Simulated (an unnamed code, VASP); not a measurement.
**One calculation of CaSe, two programs**

Contents of INCAR:

```
  ALGO = Normal
  EDIFF = 1E-6
  ENCUT = 520
  ISIF = 2
  ISMEAR = 0
  LASPH = True
  LCHARG = True
  LELF = True
  LREAL = False
  LVHAR = True
  LWAVE = False
  NBANDS = 15
  NELM = 60
  PREC = Accurate
  SIGMA = 0.05
```

KPOINTS

```
k-points
0
Gamma
  9 9 9
```

The input POSCAR:

```
CaSe
1.0
    0.0000000000      2.9702381052      2.9702381052
    2.9702381052      0.0000000000      2.9702381052
    2.9702381052      2.9702381052      0.0000000000
Ca Se
1 1
Direct
    0.0000000000      0.0000000000      0.0000000000
    0.5000000000      0.5000000000      0.5000000000
```

Input for the unnamed code:

```yaml
crystal:
  lattice:
    - [0.0, 2.9702381052, 2.9702381052]
    - [2.9702381052, 0.0, 2.9702381052]
    - [2.9702381052, 2.9702381052, 0.0]
  atoms:
    - { symbol: Ca, position: [0.0, 0.0, 0.0] }
    - { symbol: Se, position: [0.5, 0.5, 0.5] }
kpoints:
  mp_grid: { grid: [9, 9, 9] }
scf:
  occupations: { method: gaussian, width: 0.05 }
hamiltonian:
  xc: lda
  pseudopotentials: { kind: all_electron, lapw: { basis_error: 0.00025 } }
output:
  forces: true
  stress: true
  eigenvalues: true
```

Alike in both runs: task single point; functional LDA; k mesh 9 × 9 × 9; occupations gaussian, width 0.05 eV; no spin polarisation.

```csv
,VASP,unnamed code
version,VASP 6.6.1,unnamed code
potentials or method,"VASP PAW LDA potentials, release 64 (Ca_sv, Se), cutoff 520 eV","all-electron LAPW, scalar-relativistic"
```

```tsv
	VASP	unnamed code	unnamed code less VASP
gap on the k mesh at the Fermi level (eV)	1.93	1.95	+0.014
pressure (GPa)	-3.5	-3.7	-0.22
```

LDA's correlation is that of Perdew and Zunger in VASP and of Perdew and Wang (1992) in the unnamed code. The unnamed code ran all-electron here, and VASP with PAW potentials.

Cost of the runs:

|  | unnamed code | VASP |
| --- | --- | --- |
| wall time | 7.3 s | not given |
| run on | 1 thread | 1 core |
| processor | Arm Neoverse V1 | Intel Xeon Platinum 8488C (Sapphire Rapids) |
| launch command | `dft run input.yaml --threads 1 --pin off --max-ram 2048MiB --backend cpu --events-out ev --progress --plain --runs-dir out` | `mpirun -np 1 vasp_std > vasp.out` |

Each time is that of a single run on a host shared with other jobs, which can slow it. A time includes anything else that the run computed. The unnamed code was a development build.
